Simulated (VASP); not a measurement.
# MgS (I-4m2) in VASP: notebook

Runs on MgS. Level: PBEsol. Tasks: relaxation of the atoms.

All numbers are computed with VASP 6.6.1; they aren't measurements. Logs are shortened: lines on timing, memory, paths and dates and some standing lists are left out, and cuts for length are marked.

### 1 The cell of the first run

Symmetry: I-4m2, No. 119, tetragonal system. The conventional cell has a = 3.956 Å, b = 3.956 Å, c = 5.732 Å, α = 90.00°, β = 90.00°, γ = 90.00°. Mg (site symmetry -4m2) has 4 S at 2.44 Å within 3.2 Å. Within 3.2 Å of S (site symmetry -4m2) lie 4 Mg at 2.44 Å.

### 2 Relaxation of the atoms, PBEsol (strained cell)

File INCAR:

```
PREC     = Accurate       # precision mode
ENCUT    = 520            # plane-wave cutoff, eV
EDIFF    = 1E-7           # SCF threshold, eV
ISMEAR   = 0              # smearing method
SIGMA    = 0.02           # smearing width, eV
LREAL    = False          # projectors in reciprocal space
LASPH    = True           # aspherical terms in the spheres
NELM     = 120            # most SCF steps
ALGO     = Normal         # electronic algorithm
ISIF     = 2              # what is computed and relaxed
LWAVE    = False          # write WAVECAR
LCHARG   = False          # write CHGCAR
GGA      = PS             # functional
IBRION   = 2              # ionic algorithm
NSW      = 60             # ionic steps
EDIFFG   = -0.002         # ionic threshold
GGA_COMPAT= False        
NELMIN   = 4
```

File KPOINTS:

```
regular mesh
0
Gamma
  6 6 6
```

File POSCAR:

```
MgS
1.0
    0.0000000000      2.7974445212      2.8661326819
    2.7974445212      0.0000000000      2.8661326819
    2.7974445212      2.7974445212      0.0000000000
Mg S
1 1
Direct
    0.0000000000      0.0000000000      0.0000000000
    0.2500000000      0.2500000000      0.2500000000
```

Potentials or basis: VASP PAW PBE potentials, release 64 (Mg, S).

Command:

```bash
$ cat potpaw_PBE.64/Mg/POTCAR potpaw_PBE.64/S/POTCAR > POTCAR
$ mpirun -np 1 vasp_std > vasp.out
```

OUTCAR:

```text
PREC = Accurate
   ENCUT = 520
   EDIFF = 1E-7
   ISMEAR = 0
   LREAL = False
   LASPH = True
   NELM = 120
   ISIF = 2
   GGA = PS
   IBRION = 2
   NSW = 60
   EDIFFG = -0.002
   NELMIN = 4

 ion  position               nearest neighbor table
   1  0.000  0.000  0.000-   2 2.44   2 2.44   2 2.44   2 2.44
   2  0.250  0.250  0.250-   1 2.44   1 2.44   1 2.44   1 2.44

  LATTYP: Found a body centered tetragonal cell.
 ALAT       =     3.9561839819
 C/A-ratio  =     1.4489380145

  Lattice vectors:

 A1 = (  -2.7974445212,   0.0000000000,   2.8661326819)
 A2 = (   2.7974445212,   0.0000000000,   2.8661326819)
 A3 = (   0.0000000000,   2.7974445212,  -2.8661326819)

Analysis of symmetry for initial positions (statically):
=====================================================================
 Subroutine PRICEL returns:
 Original cell was already a primitive cell.

 Routine SETGRP: Setting up the symmetry group for a
 body centered tetragonal supercell.

 Subroutine GETGRP returns: Found  8 space group operations
 (whereof  8 operations were pure point group operations)
 out of a pool of 16 trial point group operations.

The static configuration has the point symmetry D_2d.

Analysis of symmetry for dynamics (positions and initial velocities):
=====================================================================
 Subroutine PRICEL returns:
 Original cell was already a primitive cell.

 Routine SETGRP: Setting up the symmetry group for a
 body centered tetragonal supercell.

 Subroutine GETGRP returns: Found  8 space group operations
 (whereof  8 operations were pure point group operations)
 out of a pool of 16 trial point group operations.

The dynamic configuration has the point symmetry D_2d.

 Subroutine INISYM returns: Found  8 space group operations
 (whereof  8 operations are pure point group operations),
 and found     1 'primitive' translations

----------------------------------------------------------------------------------------

                                     Primitive cell

  volume of cell :      44.8590

  direct lattice vectors                    reciprocal lattice vectors
     0.000000000  2.797444521  2.866132682    -0.178734554  0.178734554  0.174451100
     2.797444521  0.000000000  2.866132682     0.178734554 -0.178734554  0.174451100
     2.797444521  2.797444521  0.000000000     0.178734554  0.178734554 -0.174451100

  length of vectors
     4.005048364  4.005048364  3.956183982     0.307124190  0.307124190  0.307124190

  position of ions in fractional coordinates (direct lattice)
     0.000000000  0.000000000  0.000000000
     0.250000000  0.250000000  0.250000000

  ion indices of the primitive-cell ions
   primitive index   ion index
                 1           1
                 2           2

----------------------------------------------------------------------------------------

 KPOINTS: regular mesh

Automatic generation of k-mesh.
 Grid dimensions read from file:
 generate k-points for:    6    6    6

 Generating k-lattice:

  Cartesian coordinates                     Fractional coordinates (reciprocal lattice)
    -0.029789092  0.029789092  0.029075183     0.166666667 -0.000000000  0.000000000
     0.029789092 -0.029789092  0.029075183    -0.000000000  0.166666667  0.000000000
     0.029789092  0.029789092 -0.029075183     0.000000000  0.000000000  0.166666667

  Length of vectors
     0.051187365  0.051187365  0.051187365

  Shift w.r.t. Gamma in fractional coordinates (k-lattice)
     0.000000000  0.000000000  0.000000000

 Subroutine IBZKPT returns following result:
 ===========================================

 Found     30 irreducible k-points:

 Following reciprocal coordinates:
            Coordinates               Weight
  0.000000  0.000000  0.000000      1.000000
  0.166667  0.000000  0.000000      8.000000
  0.333333  0.000000  0.000000      8.000000
  0.500000  0.000000  0.000000      4.000000
  0.166667  0.166667  0.000000      2.000000
  0.333333  0.166667  0.000000      8.000000
[... 16 lines left out ...]
  0.333333  0.000000  0.333333      4.000000
  0.500000  0.000000  0.333333     16.000000
 [... further k-points ...]
   k-points           NKPTS =     30   k-points in BZ     NKDIM =     30   number of bands    NBANDS=      8
   number of dos      NEDOS =    301   number of ions     NIONS =      2
   total plane-waves  NPLWV =  27000
   dimension x,y,z NGX =    30 NGY =   30 NGZ =   30
   dimension x,y,z NGXF=    60 NGYF=   60 NGZF=   60
   ions per type =               1   1
   NGX,Y,Z   is equivalent  to a cutoff of  12.45, 12.45, 12.61 a.u.
   NGXF,Y,Z  is equivalent  to a cutoff of  24.91, 24.91, 25.21 a.u.
 SYSTEM =  unknown system
   PREC   = accura    normal or accurate (medium, high low for compatibility)
   ISTART =      0    job   : 0-new  1-cont  2-samecut
   ICHARG =      2    charge: 1-file 2-atom 10-const
   ISPIN  =      1    spin polarized calculation?
   LNONCOLLINEAR =      F non collinear calculations
   LSORBIT =      F    spin-orbit coupling
   LASPH  =      T    aspherical Exc in radial PAW
   ENCUT  =  520.0 eV  38.22 Ry    6.18 a.u.   7.45  7.45  7.36*2*pi/ulx,y,z
   NELM   =    120;   NELMIN=  4; NELMDL= -5     # of ELM steps
   EDIFF  = 0.1E-06   stopping-criterion for ELM
   LREAL  =      F    real-space projection
   EDIFFG = -.2E-02   stopping-criterion for IOM
   NSW    =     60    number of steps for IOM
   IBRION =      2    ionic relax: 0-MD 1-quasi-New 2-CG
   NFREE  =      1    steps in history (QN), initial steepest desc. (CG)
   ISIF   =      2    stress and relaxation
   ISYM   =      2    0-nonsym 1-usesym 2-fastsym
   POTIM  = 0.5000    time-step for ionic-motion
   TEBEG  =    0.0;   TEEND  =   0.0 temperature during run
   PSTRESS=    0.0 pullay stress
   NELECT =       8.0000    total number of electrons
   NUPDOWN=      -1.0000    fix difference up-down
   EMIN   =  10.00;   EMAX   =-10.00  energy-range for DOS
   EFERMI =   0.00;   METHOD = LEGACY
   ISMEAR =     0;   SIGMA  =   0.02  broadening in eV -4-tet -1-fermi 0-gaus
   EFERMI_NEDOS =   21; number of points for ismear=-14 and -15
   IALGO  =     38    algorithm
   IMIX   =      4    mixing-type and parameters
     AMIX     =   0.40;   BMIX     =  1.00
     AMIX_MAG =   1.60;   BMIX_MAG =  1.00
  volume/ion in A,a.u.               =      22.43       151.36
  Fermi-wavevector in a.u.,A,eV,Ry     =   0.921485  1.741355 11.553185  0.849135
  Thomas-Fermi vector in A             =   2.046907
   LORBIT       =      0    0 simple, 1 ext, 2 COOP (PROOUT), +10 PAW based schemes
   GGA     = PS    functional components
   LHFCALC =     F    Hartree Fock is set to
   AEXX    =    0.0000 exact exchange contribution
   IVDW    =     0    specifies the selected vdW correction
   LEPSILON=     F    determine dielectric tensor
   LRPA    =     F    only Hartree local field effects (RPA)
 conjugate gradient relaxation of ions
 non-spin polarized calculation
 Gauss-broadening in eV      SIGMA  =   0.02
  energy-cutoff  :      520.00
  volume of cell :       44.86
 maximum number of plane-waves:      1243
 NGX is ok and might be reduce to    30

 number of electron       8.0000001 magnetization

 Free energy of the ion-electron system (eV)
  ---------------------------------------------------
  ext. energy  EPLUGINS =         0.00000000
  ---------------------------------------------------
  free energy    TOTEN  =        -8.91567511 eV

  energy without entropy =       -8.91567511  energy(sigma->0) =       -8.91567511

 E-fermi :   1.2468     XC(G=0):  -8.6212

 val. band max:        1.0971742710   @ k =   0.0000   0.0000   0.0000
 cond. band min:       4.4236677411   @ k =   0.0000   0.0000   0.0000
 fundamental gap:      3.3264934701
 Fermi energy:         1.2468115600

 k-point     1 :       0.0000    0.0000    0.0000
  band No.  band energies     occupation
      1     -10.2331      2.00000
      2       1.0304      2.00000
      3       1.0972      2.00000
      4       1.0972      2.00000
      5       4.4237      0.00000
      6       8.9620      0.00000
      7       8.9863      0.00000
      8       8.9863      0.00000

 k-point     2 :       0.1667    0.0000    0.0000
  band No.  band energies     occupation
      1     -10.0759      2.00000
      2      -0.0325      2.00000
      3       0.9496      2.00000
      4       1.0164      2.00000
      5       5.4471      0.00000
      6       8.7138      0.00000
      7       9.1993      0.00000
      8       9.2659      0.00000

 k-point     3 :       0.3333    0.0000    0.0000
  band No.  band energies     occupation
      1      -9.7232      2.00000
      2      -1.5230      2.00000
      3       0.7627      2.00000
      4       0.8699      2.00000
      5       6.1300      0.00000
      6       8.8047      0.00000
      7       9.0429      0.00000
      8       9.1823      0.00000

 k-point     4 :       0.5000    0.0000    0.0000
  band No.  band energies     occupation
      1      -9.5216      2.00000
      2      -2.1486      2.00000
      3       0.6776      2.00000
      4       0.8030      2.00000
      5       6.1003      0.00000
      6       8.5253      0.00000
      7       8.7514      0.00000
      8       9.5543      0.00000

 k-point     5 :       0.1667    0.1667    0.0000
  band No.  band energies     occupation
      1     -10.0306      2.00000
      2      -0.0389      2.00000
      3       0.8041      2.00000
      4       0.8041      2.00000
      5       5.7467      0.00000
      6       8.1413      0.00000
      7       9.5838      0.00000
      8       9.7360      0.00000
[... 177 lines left out ...]
 k-point    22 :      -0.3333    0.5000    0.1667
  band No.  band energies     occupation
      1      -9.3020      2.00000
      2      -1.5575      2.00000
      3      -0.4736      2.00000
      4      -0.2004      2.00000
      5       5.9772      0.00000
      6       7.9982      0.00000
      7      10.3354      0.00000
      8      10.4587      0.00000

 k-point    23 :       0.3333    0.0000    0.3333
  band No.  band energies     occupation
      1      -9.5467      2.00000
      2      -1.2728      2.00000
      3       0.2029      2.00000
      4       0.2113      2.00000
      5       5.5680      0.00000
      6       7.0193      0.00000
      7      10.4090      0.00000
      8      11.3257      0.00000

 k-point    24 :       0.5000    0.0000    0.3333
  band No.  band energies     occupation
      1      -9.3447      2.00000
      2      -1.5789      2.00000
      3      -0.3606      2.00000
      4       0.1340      2.00000
      5       5.4854      0.00000
      6       7.3418      0.00000
      7      10.5459      0.00000
      8      11.4142      0.00000

 [... further k-points ...]

------------------------ aborting loop because EDIFF is reached ----------------------------------------

  FORCE on cell =-STRESS in cart. coord.  units (eV):
  Direction    XX          YY          ZZ          XY          YZ          ZX
  --------------------------------------------------------------------------------------
  -------------------------------------------------------------------------------------
  Total        0.1194574      0.1194574     -0.0223507      0.0000000      0.0000000      0.0000000
  in kB        4.2665249      4.2665249     -0.7982742      0.0000000      0.0000000      0.0000000
  external PRESSURE =       2.5782585 kB  Pullay stress =       0.0000000 kB

 VOLUME and BASIS-vectors are now :
 -----------------------------------------------------------------------------
  energy-cutoff  :      520.00
  volume of cell :       44.86
      direct lattice vectors                 reciprocal lattice vectors
     0.000000000  2.797444521  2.866132682    -0.178734554  0.178734554  0.174451100
     2.797444521  0.000000000  2.866132682     0.178734554 -0.178734554  0.174451100
     2.797444521  2.797444521  0.000000000     0.178734554  0.178734554 -0.174451100

 POSITION                                       TOTAL-FORCE (eV/Angst)
 -----------------------------------------------------------------------------------
      0.00000      0.00000      0.00000         0.000000     -0.000000     -0.000000
      1.39872      1.39872      1.43307         0.000000      0.000000      0.000000
 -----------------------------------------------------------------------------------
    total drift:                                0.000000      0.000000      0.000000

  FREE ENERGIE OF THE ION-ELECTRON SYSTEM (eV)
  ---------------------------------------------------
  free  energy   TOTEN  =        -8.9156751087 eV

  energy  without entropy=       -8.9156751087  energy(sigma->0) =       -8.91567511

 reached required accuracy - stopping structural energy minimisation
```

Run time: 8.9 s. Hardware: 1 thread of Intel Xeon 8481C, shared host; peak memory 0.17 GiB.

Results:

| Item | Value |
| --- | --- |
| Free energy | -8.9157 eV |
| Pressure after relaxing | 0.3 GPa |
| Band gap on the k mesh | 3.33 eV |

Stress tensor (GPa, compression positive):
```
 0.43  0.00  0.00
 0.00  0.43  0.00
 0.00  0.00 -0.08
```

Final structure:
```cif
data_structure
_symmetry_space_group_name_H-M 'P 1'
_symmetry_Int_Tables_number 1
_cell_length_a 4.0050
_cell_length_b 4.0050
_cell_length_c 3.9562
_cell_angle_alpha 60.403
_cell_angle_beta 60.403
_cell_angle_gamma 59.194
_cell_volume 44.86
loop_
_atom_site_label
_atom_site_type_symbol
_atom_site_fract_x
_atom_site_fract_y
_atom_site_fract_z
_atom_site_occupancy
Mg1 Mg 0.00000 0.00000 0.00000 1
S1 S 0.25000 0.25000 0.25000 1
```

Caveat: the cell differs from its parent crystal (strained cell); the PAW data sets were made with another functional, which shifts forces and pressure a little. A k mesh can miss the band edges.

### 3 Relaxation of the atoms, PBEsol (strained cell)

File INCAR:

```
SYSTEM = MgS
PREC = Accurate
ENCUT = 520
EDIFF = 1E-7
ISMEAR = 0
SIGMA = 0.02
LREAL = .FALSE.
LASPH = .TRUE.
NELM = 120
ALGO = Normal
ISIF = 2
LWAVE = .FALSE.
LCHARG = .FALSE.
GGA = PS
IBRION = 2
NSW = 60
EDIFFG = -0.002
GGA_COMPAT = .FALSE.
NELMIN = 4
```

File KPOINTS:

```
regular mesh
0
G
  6 6 6
  0 0 0
```

File POSCAR:

```
MgS
1.0
    0.0000000000      2.7974445212      2.8545647237
    2.7974445212      0.0000000000      2.8545647237
    2.7974445212      2.7974445212      0.0000000000
Mg S
1 1
Direct
    0.0000000000      0.0000000000      0.0000000000
    0.2500000000      0.2500000000      0.2500000000
```

Potentials or basis: VASP PAW PBE potentials, release 64 (Mg, S).

Command:

```bash
$ cat potpaw_PBE.64/Mg/POTCAR potpaw_PBE.64/S/POTCAR > POTCAR
$ mpirun -np 1 vasp_std > vasp.out
```

It took 15 s on 1 thread of Intel Xeon 8481C, shared host; peak memory 0.17 GiB.

Results (log left out):

```yaml
Free_energy: -8.9156 eV
Pressure_after_relaxing: 0.5 GPa
Band_gap_on_the_k_mesh: 3.35 eV
```

Stress tensor (GPa, compression positive):
```
0.64 0.00 0.00
0.00 0.64 0.00
0.00 0.00 0.23
```

Final structure:
```
CELL_PARAMETERS angstrom
0.00000 2.79744 2.85456
2.79744 0.00000 2.85456
2.79744 2.79744 0.00000
ATOMIC_POSITIONS crystal
Mg 0.00000 0.00000 0.00000
S 0.25000 0.25000 0.25000
```

Levels at points of the mesh, in eV from the valence-band top:
```csv
k point,band 1,band 2,band 3,band 4,band 5,band 6,band 7,band 8
"(0.00, 0.00, 0.00)",-11.34,-0.06,0.00,0.00,3.35,7.88,7.90,7.90
"(0.50, 0.00, 0.00)",-10.62,-3.26,-0.41,-0.30,5.02,7.45,7.64,8.48
"(0.50, 0.50, 0.00)",-10.41,-2.98,-1.02,-1.02,3.71,5.64,11.00,12.33
"(0.50, 0.00, 0.50)",-10.38,-2.88,-1.12,-1.11,3.66,5.50,11.23,12.03
```

Caveat: the cell differs from its parent crystal (strained cell); the PAW data sets were made with another functional, which shifts forces and pressure a little.
